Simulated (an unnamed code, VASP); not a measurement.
SiRu in VASP and in the unnamed code

```
Si Ru
1.0
     2.89296    0.00000    0.00000
     0.00000    2.89296    0.00000
     0.00000    0.00000    2.89296
Si Ru
1 1
Direct
  0.50000 0.50000 0.50000
  0.00000 0.00000 0.00000
```

Alike in both runs: functional LDA; k mesh 14 × 14 × 14; occupations gaussian, width 0.1 eV; no spin polarisation.

The unnamed code relaxed the structure, and its values are those at the end. VASP's run is a single point on that final structure, the one shown.

|  | VASP | unnamed code |
| --- | --- | --- |
| version | VASP 6.6.1 | unnamed code |
| potentials or method | VASP PAW LDA potentials, release 64 (Si, Ru_pv), cutoff 500 eV | scalar-relativistic, plane waves, PAW |
| valence electrons in the cell | 18 | 20 |

|  | VASP | unnamed code | unnamed code less VASP |
| --- | --- | --- | --- |
| gap on the k mesh at the Fermi level (eV) | none | none | - |
| pressure (GPa) | 0.8 | 0.0 | -0.81 |

LDA's correlation is that of Perdew and Zunger in VASP and of Perdew and Wang (1992) in the unnamed code. A gap of «none» marks a metal or a gap that the smearing closes. VASP's potentials hold 18 valence electrons a cell and the unnamed code's 20, so a difference there can come from the potentials and not from the codes.

Cost of the runs:

|  | VASP | unnamed code |
| --- | --- | --- |
| wall time | not given | 5.1 s |
| run on | 1 core | 2 threads |
| processor | Intel Xeon Platinum 8259CL (Skylake/Cascade Lake) | Intel Xeon Platinum 8488C (Sapphire Rapids) |
| launch command | `mpirun -np 1 vasp_std > vasp.out` | `dft run input.yaml --threads 2 --pin off --max-ram 5120MiB --backend cpu --events-out ev --progress --plain --runs-dir out` |

Each time is that of a single run on a host shared with other jobs, which can slow it. The unnamed code's time covers its whole relaxation, of 5 steps. The unnamed code was a development build.
